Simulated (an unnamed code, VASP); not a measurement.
**One calculation of B6Br, two programs**

```
B Br
1.0
     4.51978    0.00000    0.00000
     0.00000    4.51978    0.00000
     0.00000    0.00000    4.51978
B Br
6 1
Direct
  0.21000 0.50000 0.50000
  0.50000 0.21000 0.50000
  0.79000 0.50000 0.50000
  0.50000 0.79000 0.50000
  0.50000 0.50000 0.21000
  0.50000 0.50000 0.79000
  0.00000 0.00000 0.00000
```

Change from the starting cell: species swapped into the SiB6 type (Pm-3m, No. 221).

Alike in both runs: task single point; functional PBE; k mesh 4 × 4 × 4; occupations gaussian, width 0.1 eV; no spin polarisation.

|  | VASP | unnamed code |
| --- | --- | --- |
| version | VASP 6.6.1 | unnamed code |
| potentials or method | VASP PAW PBE potentials, release 64 (B, Br) | scalar-relativistic, plane waves, PAW |
| plane-wave cutoff (eV) | 520 | 420 |
| valence electrons in the cell | 25 | 25 |

```tsv
	VASP	unnamed code	unnamed code less VASP
gap on the k mesh at the Fermi level (eV)	none	none	-
pressure (GPa)	-16.0	-16.0	-0.01
rms of the force components (eV/Å)	0.859	0.853	-0.0058
```

Atom by atom the forces differ by 0.006 eV/Å (rms over components). A gap of «none» marks a metal or a gap that the smearing closes. The functional is the same, so the differences come from potentials, cutoffs and numerics.

Run times:

|  | VASP | unnamed code |
| --- | --- | --- |
| wall time | not given | 1.1 s |
| run on | 1 core | 1 thread |
| processor | Intel Xeon Platinum 8488C (Sapphire Rapids) | AMD EPYC 9R45 (Zen 5) |
| launch command | `mpirun -np 1 vasp_std > vasp.out` | `dft run input.yaml --threads 1 --pin off --max-ram 2048MiB --backend cpu --events-out ev --progress --plain --runs-dir out` |

Each run was timed once on a host shared with other jobs, which can slow it. A time includes anything else that the run computed. The unnamed code was a development build. These times show the scale of the cost.
